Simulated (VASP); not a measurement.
# BH24C12F3 in VASP: further runs

The runs below take BH24C12F3 through single point, with PBE+D3(BJ).

Everything below comes from runs of VASP 6.6.1. Logs are shortened: lines on timing, memory, paths and dates and some standing lists are left out, and cuts for length are marked.

## (1) The cell of the first run

The cell holds a disordered packing, 40 atoms: a = 8.529 Å, b = 8.529 Å, c = 8.529 Å, α = 90.00°, β = 90.00°, γ = 90.00°.

## (2) Single point, PBE+D3(BJ)

The input, INCAR:

```
  ALGO = Normal
  EDIFF = 1E-6
  ENCUT = 520
  GGA = PE
  GGA_COMPAT = F
  ISIF = 2
  ISMEAR = -1
  IVDW = 12
  LASPH = T
  LCHARG = F
  LREAL = Auto
  LWAVE = F
  NBANDS = 74
  NELM = 120
  PREC = Accurate
  SIGMA = 0.05
```

The input, KPOINTS:

```
k-points
0
Gamma
  1 1 1
```

The input, POSCAR:

```
BH24C12F3
1.0
    8.5288520000      0.0000000000      0.0000000000
    0.0000000000      8.5288520000      0.0000000000
    0.0000000000      0.0000000000      8.5288520000
B F C H
1 3 12 24
Direct
    0.9900863563      0.7774668853      0.6193447840
    1.1124592149      0.7168842888      0.5422183431
    0.8976471863      0.8885955578      0.5552329903
    0.9447226895      0.7159814709      0.7517307136
    0.8508179061      0.5695256525      0.1442163611
    0.8121726113      0.6596784655      0.2663429967
    0.4276659977      0.3020922394      0.0801983667
    0.4915901929      0.4446084889      0.0400405588
    0.7044676118      0.0025794796      0.8050907672
    0.5814733331     -0.0927909172      0.7714285580
    0.5134219705      0.4414896636      0.5922250732
    0.6557975212      0.3963135953      0.5906422107
    0.2262555383      0.7364297094      0.1361847995
    0.3142744182      0.8561996386      0.0794596975
    0.1077401742      0.2458126838      0.6652360716
    0.0757194520      0.1445212087      0.7681104092
    0.8107538975      0.4511627122      0.1349067846
    0.8715709922      0.6260514311      0.0316103504
    0.7916422984      0.6026016163      0.3770261226
    0.8515331254      0.7697049966      0.2694852719
    0.3333039429      0.2651939558     -0.0011724907
    0.4330477302      0.2514289145      0.2010235375
    0.4981913158      0.4640718352     -0.0979967761
    0.5451964696      0.5292623204      0.1344026136
    0.8119146633     -0.0692355782      0.7917360977
    0.6962250019      0.1263358773      0.8019953916
    0.5802539427     -0.2143195825      0.7406037765
    0.4675306829     -0.0269907369      0.7455985870
    0.4632510917      0.4317814402      0.4868767801
    0.4536014929      0.4420172844      0.7002231953
    0.7279643263      0.3782572379      0.4592646232
    0.7357144901      0.3441494823      0.6860360574
    0.1535845621      0.8040589753      0.2230898133
    0.2194316421      0.5956721960      0.1341563906
    0.3039916744      0.9678442069      0.1318465838
    0.4097972388      0.8537256831     -0.0063431749
    0.0512964699      0.3598022336      0.6474024875
    0.1637969565      0.2314027726      0.5478228488
   -0.0138119409      0.2049162068      0.8425166716
    0.1333825467      0.0310592797      0.7692125505
```

Potentials or basis: VASP PAW PBE potentials, release 64 (B, F, C, H).

Run with:

```bash
> cat potpaw_PBE.64/B/POTCAR potpaw_PBE.64/F/POTCAR potpaw_PBE.64/C/POTCAR potpaw_PBE.64/H/POTCAR > POTCAR
> mpirun -np 1 vasp_gam > vasp.out
```

OUTCAR:

```text
EDIFF = 1E-6
   ENCUT = 520
   GGA = PE
   ISIF = 2
   ISMEAR = -1
   IVDW = 12
   LASPH = T
   LREAL = Auto
   NELM = 120
   PREC = Accurate
 IVDW          = 12

 ion  position               nearest neighbor table
   1  0.990  0.777  0.619-   4 1.30   2 1.34   3 1.35
   2  0.112  0.717  0.542-   1 1.34
   3  0.898  0.889  0.555-   1 1.35
   4  0.945  0.716  0.752-   1 1.30
   5  0.851  0.570  0.144-  17 1.07  18 1.09   6 1.34
   6  0.812  0.660  0.266-  20 1.00  19 1.08   5 1.34
   7  0.428  0.302  0.080-  21 1.11  22 1.12   8 1.38
   8  0.492  0.445  0.040-  24 1.17  23 1.19   7 1.38
   9  0.704  0.003  0.805-  26 1.06  25 1.11  10 1.36
  10  0.581  0.907  0.771-  27 1.07  28 1.14   9 1.36
  11  0.513  0.441  0.592-  29 1.00  30 1.05  12 1.27
  12  0.656  0.396  0.591-  32 1.15  11 1.27  31 1.29
  13  0.226  0.736  0.136-  33 1.13  34 1.20  14 1.36
  14  0.314  0.856  0.079-  35 1.06  36 1.10  13 1.36
  15  0.108  0.246  0.665-  37 1.10  38 1.12  16 1.26
  16  0.076  0.145  0.768-  40 1.09  39 1.12  15 1.26
  17  0.811  0.451  0.135-   5 1.07
  18  0.872  0.626  0.032-   5 1.09
  19  0.792  0.603  0.377-   6 1.08
  20  0.852  0.770  0.269-   6 1.00
  21  0.333  0.265  0.999-   7 1.11
  22  0.433  0.251  0.201-   7 1.12
[... 16 lines left out ...]
  39  0.986  0.205  0.843-  16 1.12
  40  0.133  0.031  0.769-  16 1.09

  LATTYP: Found a simple cubic cell.
 ALAT       =     8.5288520000

  Lattice vectors:

 A1 = (   8.5288520000,   0.0000000000,   0.0000000000)
 A2 = (   0.0000000000,   8.5288520000,   0.0000000000)
 A3 = (   0.0000000000,   0.0000000000,   8.5288520000)

Analysis of symmetry for initial positions (statically):
=====================================================================
 Subroutine PRICEL returns:
 Original cell was already a primitive cell.

 Routine SETGRP: Setting up the symmetry group for a
 simple cubic supercell.

 Subroutine GETGRP returns: Found  1 space group operations
 (whereof  1 operations were pure point group operations)
 out of a pool of 48 trial point group operations.

The static configuration has the point symmetry C_1 .

Analysis of symmetry for dynamics (positions and initial velocities):
=====================================================================
 Subroutine PRICEL returns:
 Original cell was already a primitive cell.

 Routine SETGRP: Setting up the symmetry group for a
 simple cubic supercell.

 Subroutine GETGRP returns: Found  1 space group operations
 (whereof  1 operations were pure point group operations)
 out of a pool of 48 trial point group operations.

The dynamic configuration has the point symmetry C_1 .

 Subroutine INISYM returns: Found  1 space group operations
 (whereof  1 operations are pure point group operations),
 and found     1 'primitive' translations

----------------------------------------------------------------------------------------

                                     Primitive cell

  volume of cell :     620.3999

  direct lattice vectors                    reciprocal lattice vectors
     8.528852000  0.000000000  0.000000000     0.117249074  0.000000000  0.000000000
     0.000000000  8.528852000  0.000000000     0.000000000  0.117249074  0.000000000
     0.000000000  0.000000000  8.528852000     0.000000000  0.000000000  0.117249074

  length of vectors
     8.528852000  8.528852000  8.528852000     0.117249074  0.117249074  0.117249074

  position of ions in fractional coordinates (direct lattice)
     0.990086356  0.777466885  0.619344784
     0.112459215  0.716884289  0.542218343
     0.897647186  0.888595558  0.555232990
     0.944722689  0.715981471  0.751730714
     0.850817906  0.569525652  0.144216361
     0.812172611  0.659678466  0.266342997
[... 32 lines left out ...]
     0.986188059  0.204916207  0.842516672
     0.133382547  0.031059280  0.769212551

  ion indices of the primitive-cell ions
   primitive index   ion index
                 1           1
                 2           2
                 3           3
                 4           4
                 5           5
                 6           6
[... 32 lines left out ...]
                39          39
                40          40

----------------------------------------------------------------------------------------

 KPOINTS: k-points

Automatic generation of k-mesh.
 Grid dimensions read from file:
 generate k-points for:    1    1    1

 Generating k-lattice:

  Cartesian coordinates                     Fractional coordinates (reciprocal lattice)
     0.117249074  0.000000000  0.000000000     1.000000000  0.000000000  0.000000000
     0.000000000  0.117249074  0.000000000     0.000000000  1.000000000  0.000000000
     0.000000000  0.000000000  0.117249074     0.000000000  0.000000000  1.000000000

  Length of vectors
     0.117249074  0.117249074  0.117249074

  Shift w.r.t. Gamma in fractional coordinates (k-lattice)
     0.000000000  0.000000000  0.000000000

 Subroutine IBZKPT returns following result:
 ===========================================

 Found      1 irreducible k-points:

 Following reciprocal coordinates:
            Coordinates               Weight
  0.000000  0.000000  0.000000      1.000000
   k-points           NKPTS =      1   k-points in BZ     NKDIM =      1   number of bands    NBANDS=     74
   number of dos      NEDOS =    301   number of ions     NIONS =     40
   total plane-waves  NPLWV = 262144
   dimension x,y,z NGX =    64 NGY =   64 NGZ =   64
   dimension x,y,z NGXF=   128 NGYF=  128 NGZF=  128
   ions per type =               1   3  12  24
   NGX,Y,Z   is equivalent  to a cutoff of  12.47, 12.47, 12.47 a.u.
   NGXF,Y,Z  is equivalent  to a cutoff of  24.95, 24.95, 24.95 a.u.
 SYSTEM =  unknown system
   PREC   = accura    normal or accurate (medium, high low for compatibility)
   ISTART =      0    job   : 0-new  1-cont  2-samecut
   ICHARG =      2    charge: 1-file 2-atom 10-const
   ISPIN  =      1    spin polarized calculation?
   LNONCOLLINEAR =      F non collinear calculations
   LSORBIT =      F    spin-orbit coupling
   LASPH  =      T    aspherical Exc in radial PAW
   ENCUT  =  520.0 eV  38.22 Ry    6.18 a.u.  15.86 15.86 15.86*2*pi/ulx,y,z
   NELM   =    120;   NELMIN=  2; NELMDL= -5     # of ELM steps
   EDIFF  = 0.1E-05   stopping-criterion for ELM
   LREAL  =      T    real-space projection
   EDIFFG = 0.1E-04   stopping-criterion for IOM
   NSW    =      0    number of steps for IOM
   IBRION =     -1    ionic relax: 0-MD 1-quasi-New 2-CG
   NFREE  =      0    steps in history (QN), initial steepest desc. (CG)
   ISIF   =      2    stress and relaxation
   ISYM   =      2    0-nonsym 1-usesym 2-fastsym
   POTIM  = 0.5000    time-step for ionic-motion
   TEBEG  =    0.0;   TEEND  =   0.0 temperature during run
   PSTRESS=    0.0 pullay stress
   NELECT =      96.0000    total number of electrons
   NUPDOWN=      -1.0000    fix difference up-down
   EMIN   =  10.00;   EMAX   =-10.00  energy-range for DOS
   EFERMI =   0.00;   METHOD = LEGACY
   ISMEAR =    -1;   SIGMA  =   0.05  broadening in eV -4-tet -1-fermi 0-gaus
   EFERMI_NEDOS =   21; number of points for ismear=-14 and -15
   IALGO  =     38    algorithm
   IMIX   =      4    mixing-type and parameters
     AMIX     =   0.40;   BMIX     =  1.00
     AMIX_MAG =   1.60;   BMIX_MAG =  1.00
  volume/ion in A,a.u.               =      15.51       104.67
  Fermi-wavevector in a.u.,A,eV,Ry     =   0.878904  1.660887 10.510118  0.772472
  Thomas-Fermi vector in A             =   1.999054
   LORBIT       =      0    0 simple, 1 ext, 2 COOP (PROOUT), +10 PAW based schemes
   GGA     = PE    functional components
   LHFCALC =     F    Hartree Fock is set to
   AEXX    =    0.0000 exact exchange contribution
   IVDW    =    12    specifies the selected vdW correction
   LEPSILON=     F    determine dielectric tensor
   LRPA    =     F    only Hartree local field effects (RPA)
 non-spin polarized calculation
  energy-cutoff  :      520.00
  volume of cell :      620.40
 maximum number of plane-waves:      8416
 NGX is ok and might be reduce to    64
   NGX = 31   NGY = 31   NGZ = 31

 number of electron      95.9999995 magnetization

 Free energy of the ion-electron system (eV)
  ---------------------------------------------------
  ext. energy  EPLUGINS =         0.00000000
  ---------------------------------------------------
  free energy    TOTEN  =      -210.42955750 eV

  energy without entropy =     -210.42955750  energy(sigma->0) =     -210.42955750

 E-fermi :  -2.4749     XC(G=0):  -5.5701

 val. band max:       -3.7678714608   @ k =   0.0000   0.0000   0.0000
 cond. band min:       0.6968190949   @ k =   0.0000   0.0000   0.0000
 fundamental gap:      4.4646905557
 Fermi energy:        -2.4748705831

 k-point     1 :       0.0000    0.0000    0.0000
  band No.  band energies     occupation
      1     -29.6631      2.00000
      2     -28.6732      2.00000
      3     -28.3772      2.00000
      4     -17.1771      2.00000
      5     -17.1137      2.00000
      6     -16.5106      2.00000
[... 52 lines left out ...]
     59       2.7707      0.00000
     60       3.0028      0.00000
 [bands above 60 left out]

------------------------ aborting loop because EDIFF is reached ----------------------------------------

 Edisp (eV)   -1.33846

 E8    (eV) :    -0.3110

  FORCE on cell =-STRESS in cart. coord.  units (eV):
  Direction    XX          YY          ZZ          XY          YZ          ZX
  --------------------------------------------------------------------------------------
  -------------------------------------------------------------------------------------
  Total       4.15009    -2.37807     1.23197     2.62626    -3.18991    -2.23200
  in kB      10.71758    -6.14134     3.18156     6.78230    -8.23792    -5.76412
  external pressure =        2.59 kB  Pullay stress =        0.00 kB

 VOLUME and BASIS-vectors are now :
 -----------------------------------------------------------------------------
  energy-cutoff  :      520.00
  volume of cell :      620.40
      direct lattice vectors                 reciprocal lattice vectors
     8.528852000  0.000000000  0.000000000     0.117249074  0.000000000  0.000000000
     0.000000000  8.528852000  0.000000000     0.000000000  0.117249074  0.000000000
     0.000000000  0.000000000  8.528852000     0.000000000  0.000000000  0.117249074

 POSITION                                       TOTAL-FORCE (eV/Angst)
 -----------------------------------------------------------------------------------
      8.44430      6.63090      5.28230        -0.431082      0.238508     -1.662389
      0.95915      6.11420      4.62450        -0.188553      0.440137      0.259102
      7.65590      7.57870      4.73550         0.973615     -0.461898     -0.152973
      8.05740      6.10650      6.41140        -0.002467     -0.557004      1.135623
      7.25650      4.85740      1.23000        -1.429347      0.961028     -0.746802
      6.92690      5.62630      2.27160         0.670465     -3.929126      0.062070
[... 32 lines left out ...]
      8.41105      1.74770      7.18570         0.596837     -1.794375      0.857698
      1.13760      0.26490      6.56050        -0.423122     -0.259256      0.625581
 -----------------------------------------------------------------------------------
    total drift:                               -0.013550      0.028817     -0.002236

  FREE ENERGIE OF THE ION-ELECTRON SYSTEM (eV)
  ---------------------------------------------------
  free  energy   TOTEN  =      -211.7680134473 eV

  energy  without entropy=     -211.7680134473  energy(sigma->0) =     -211.76801345
```

Run time: 66 s. Hardware: 1 thread of Intel Xeon Platinum 8559C (Emerald Rapids), shared host; peak memory 0.52 GiB.

What came out:

- Free energy: -211.7680 eV
- Pressure: 0.3 GPa
- Largest force: 7.885 eV/Å
- Band gap on the k mesh: 4.46 eV
- Dispersion energy per atom: -0.033 eV

Forces on the atoms (eV/Å):
```
B   -0.431  0.239 -1.662
F   -0.189  0.440  0.259
F    0.974 -0.462 -0.153
F   -0.002 -0.557  1.136
C   -1.429  0.961 -0.747
C    0.670 -3.929  0.062
C   -0.449  1.899  0.103
C    0.403 -0.672 -0.149
C   -0.261 -3.871 -1.164
C   -1.411  3.468 -0.421
C   -0.555 -0.007  2.312
C    7.031 -2.714 -2.316
C   -0.382  0.428  1.330
C    0.880 -2.429 -0.996
C    1.093  3.576 -6.365
C   -1.521 -0.898  3.125
H    0.212 -0.998  0.183
H    0.573 -0.009 -0.097
H   -0.668 -0.050  0.511
H    0.761  4.079  0.069
H    0.889 -0.915  0.092
H   -0.238  0.460 -0.670
H   -0.357  0.547  2.709
H   -0.361 -1.380 -1.967
H   -0.007  1.388  0.933
H    0.057  0.951  0.360
H    0.397 -0.740  0.190
H    0.784 -0.982  0.470
H   -2.462  0.768 -3.339
H   -1.168  0.272  0.879
H   -1.803  0.351  2.988
H   -1.112  1.303 -0.704
H   -0.297 -1.727 -0.083
H    0.354  2.989 -0.557
H   -0.512  1.235  0.418
H   -0.074 -0.440 -0.062
H   -0.289  0.141  0.986
H    0.726 -0.662  0.851
H    0.597 -1.794  0.858
H   -0.423 -0.259  0.626
```

Levels at points of the mesh, in eV from the valence-band top:
| k point | band 45 | band 46 | band 47 | band 48 | band 49 | band 50 | band 51 | band 52 |
| --- | --- | --- | --- | --- | --- | --- | --- | --- |
| (0.00, 0.00, 0.00) | -0.66 | -0.24 | -0.21 | 0.00 | 4.46 | 4.76 | 4.79 | 4.91 |

Caveat: the k points lie up to 0.74 Å⁻¹ apart.

## (3) Single point, PBE+D3(BJ)

The input, INCAR:

```
SYSTEM = BH24C12F3
ALGO = Normal
EDIFF = 1E-6
ENCUT = 520
GGA = PE
GGA_COMPAT = .FALSE.
ISIF = 2
ISMEAR = -1
IVDW = 12
LASPH = .TRUE.
LCHARG = .FALSE.
LREAL = Auto
LWAVE = .FALSE.
NBANDS = 74
NELM = 120
PREC = Accurate
SIGMA = 0.05
```

The input, KPOINTS:

```
k-points
0
G
  1 1 1
  0 0 0
```

The input, POSCAR:

```
BH24C12F3
1.0
    8.5288520000      0.0000000000      0.0000000000
    0.0000000000      8.5288520000      0.0000000000
    0.0000000000      0.0000000000      8.5288520000
B F C H
1 3 12 24
Direct
    0.9876241257      0.7864598893      0.5934796383
    1.1329778029      0.7638542678      0.5482801202
    0.8831200260      0.9202997074      0.5445984993
    0.9305707263      0.7087823777      0.7181505788
    0.8760264570      0.7433943044      0.2278853004
    0.8049617932      0.6129898842      0.2844110790
    0.4770161330      0.3078960685      0.1359737512
    0.4664168167      0.4136195586      0.0246809301
    0.5583166410     -0.0778064856      0.8444864561
    0.5595243064     -0.0906569841      0.6722006666
    0.5325335696      0.3724651336      0.5163531974
    0.6028126646      0.2458713084      0.5820830283
    0.2617585579      0.6573803837      0.2137685119
    0.3242874891      0.7469938510      0.0997086126
    0.0530434811      0.2278735755      0.6438615654
    0.0798114447      0.1480504058      0.7707954130
    0.8255859053      0.7652260820      0.1141888733
    0.9829224379      0.8071778007      0.2699542682
    0.7245172035      0.5206562384      0.2652877550
    0.8552147464      0.5653281356      0.3977205842
    0.5595594812      0.2278032260      0.1814429421
    0.3667316539      0.3100300017      0.1996165486
    0.5568158528      0.4214517968     -0.0852283520
    0.3774364944      0.5050972862      0.0082777846
    0.4455582064     -0.1099561817      0.8888535057
    0.6779693211     -0.0529496819      0.9130537146
    0.4331767042     -0.1235336245      0.6627621162
    0.6136113043     -0.0537000759      0.5736645448
    0.5684586859      0.4745773523      0.4463203254
    0.4102662351      0.3882820337      0.5041944684
    0.7236612852      0.2630013981      0.6268956244
    0.5211604094      0.1448143314      0.6145023973
    0.1763543323      0.6820495889      0.3112845668
    0.3575393265      0.5606264477      0.2465161783
    0.2750546029      0.8598578097      0.0769857420
    0.4168087335      0.7157586977      0.0105172419
   -0.0554001875      0.1939651433      0.5790228275
    0.1426569484      0.2926888636      0.5606733474
    0.0130029223      0.0528207079      0.8214235632
    0.1887475595      0.1548039525      0.8165225519
```

Potentials or basis: VASP PAW PBE potentials, release 64 (B, F, C, H).

Run with:

```bash
> cat potpaw_PBE.64/B/POTCAR potpaw_PBE.64/F/POTCAR potpaw_PBE.64/C/POTCAR potpaw_PBE.64/H/POTCAR > POTCAR
> mpirun -np 1 vasp_gam > vasp.out
```

It took 68 s on 1 thread of Intel Xeon Platinum 8559C (Emerald Rapids), shared host; peak memory 0.53 GiB.

The run converged. Its results:

```yaml
Free_energy: -210.3781 eV
Pressure: -1.3 GPa
Largest_force: 9.395 eV/Å
Band_gap_on_the_k_mesh: 4.10 eV
Dispersion_energy_per_atom: -0.034 eV
```

Forces on the atoms (eV/Å):
```
B   -3.068  2.878  1.094
F   -0.217  0.215 -0.496
F    2.928 -3.263  0.562
F    0.325  0.149 -0.949
C   -1.279 -1.760 -0.785
C    3.445  0.623  3.446
C   -2.335  0.690  0.769
C    2.927  0.740 -4.344
C    4.233  0.165 -4.759
C   -4.645 -1.010  8.103
C    0.441 -0.144 -0.587
C   -1.349  1.436  0.152
C    3.420 -1.366  1.377
C   -0.846 -0.107 -0.118
C   -0.682  0.419 -4.191
C   -0.576 -0.969  0.245
H    0.297  1.180 -0.736
H   -1.199 -0.564 -0.133
H   -1.436  0.074 -1.808
H    0.088  0.540 -0.198
H    1.151 -0.812 -0.399
H   -0.069 -0.250  0.999
H   -1.208 -0.115  2.270
H   -0.234 -1.036  0.309
H    0.030  0.050  0.872
H   -2.542 -0.267 -0.795
H    0.567  0.020 -1.395
H    2.390  0.562 -2.115
H    1.479  0.027  0.905
H   -1.807 -1.034 -0.005
H   -0.299 -0.911 -0.617
H    1.294  1.408  0.160
H    0.702  0.114 -1.420
H   -2.315  0.872 -0.441
H   -0.555  0.917 -0.366
H   -0.543 -0.120  1.387
H    0.391  0.694  0.212
H   -1.232 -0.616  2.010
H   -0.904  0.218  0.020
H    3.231  0.356  1.766
```

Stress tensor (GPa, compression positive):
```
-1.24  0.14  0.64
 0.14 -1.11 -0.06
 0.64 -0.06 -1.45
```

Levels at points of the mesh, in eV from the valence-band top:
```
           k point  band 45  band 46  band 47  band 48  band 49  band 50  band 51  band 52
(0.00, 0.00, 0.00)    -0.62    -0.50    -0.22     0.00     4.10     4.15     4.38     4.56
```

Caveat: the k points lie up to 0.74 Å⁻¹ apart.

(Continued in part 2 of 2.)
